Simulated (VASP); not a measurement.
Runs of VASP 6.6.1 on GaSb. The structure is that of space group F-43m (No. 216), or close to it. The cells are those of the table. 

```csv
task,cell,gap on the mesh (eV),pressure (GPa)
relaxation of cell and atoms,"relaxed to 10 GPa from a = 4.326 Å, angles 60.0°, 2 atoms",0.63,10.0
relaxation of cell and atoms,"relaxed to 5 GPa from a = 4.326 Å, angles 60.0°, 2 atoms",0.52,5.0
single point,"a = 4.387 Å, angles 60.0°, 2 atoms",none,-1.9
single point,"a = 4.126 Å, angles 60.0°, 2 atoms",0.63,(a)
```

Alike in all rows: level PBEsol; potentials or basis VASP PAW PBE potentials, release 64 (Ga_d, Sb); no spin polarisation; k mesh 6 × 6 × 6; cutoff (eV) 500; smearing gaussian 0.02 eV.

Task: Estimate the missing entries.

Result: (a) 10.1.

Caveats: semilocal functionals underestimate gaps, and a narrow one can read as zero; the PAW data sets were made with another functional, which shifts forces and pressure a little; spin-orbit coupling is left out, which moves the levels of the heavy elements; the cell is relaxed towards a set pressure, so the run minimises the enthalpy, not the energy (at least some runs); the cell stands under pressure (at least some runs).

A k mesh can miss the band edges, and the runs leave out spin-orbit coupling on Ga, Sb.

A gap of «none» marks levels without a gap at the run's occupations.

Wall time of the runs with 2 atoms in the input: PBEsol single point (2 runs), 6.2 to 15 s each; PBEsol cell relaxation (2 runs), 32 to 52 s each. They ran on one MPI rank of Intel Xeon 8481C. Launch command: `mpirun -np 1 vasp_std > vasp.out`. This isn't a like-for-like benchmark. The hosts were shared with other jobs.
